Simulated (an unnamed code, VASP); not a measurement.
**One calculation of Al3GaN4, two programs**

```xyz
8
Lattice="4.3776 0.0000 0.0000 0.0000 4.3776 0.0000 0.0000 0.0000 4.3776" Properties=species:S:1:pos:R:3 pbc="T T T"
Al    2.1888    2.1888    0.0000
Al    2.1888    0.0000    2.1888
Al    0.0000    2.1888    2.1888
Ga    0.0000    0.0000    0.0000
N     3.2599    3.2599    1.1177
N     3.2599    1.1177    3.2599
N     1.1177    3.2599    3.2599
N     1.1177    1.1177    1.1177
```

Alike in both runs: functional PBEsol; k mesh 6 × 6 × 6; no spin polarisation.

The unnamed code relaxed the structure, and its values are those at the end. VASP's run is a single point on that final structure, the one shown.

```csv
,VASP,unnamed code
version,VASP 6.6.1,unnamed code
potentials or method,"VASP PAW PBE potentials, release 64 (Al, Ga_d, N)","scalar-relativistic, plane waves, PAW"
plane-wave cutoff (eV),520,420
occupations,"gaussian, width 0.01 eV",fixed
valence electrons in the cell,42,42
```

```tsv
	VASP	unnamed code	unnamed code less VASP
gap on the k mesh at the Fermi level (eV)	3.33	3.34	+0.006
least direct gap on the mesh (eV)	3.33	3.34	+0.005
pressure (GPa)	4.1	4.2	+0.07
rms of the force components (eV/Å)	0.004	0.000	-0.0044
```

VASP's potentials were made for PBE, not for PBEsol. The unnamed code's warnings: stress scf threshold loose.

How long it took:

- unnamed code: 5.1 s of wall time on 2 threads of an Intel Xeon Platinum 8488C (Sapphire Rapids), started by `dft run input.yaml --threads 2 --pin off --max-ram 6144MiB --backend cpu --events-out ev --progress --plain --runs-dir out`.

Each run was timed once on a host shared with other jobs, which can slow it. The unnamed code's time covers its whole relaxation, of 3 steps. The unnamed code was a development build. These times show the scale of the cost.
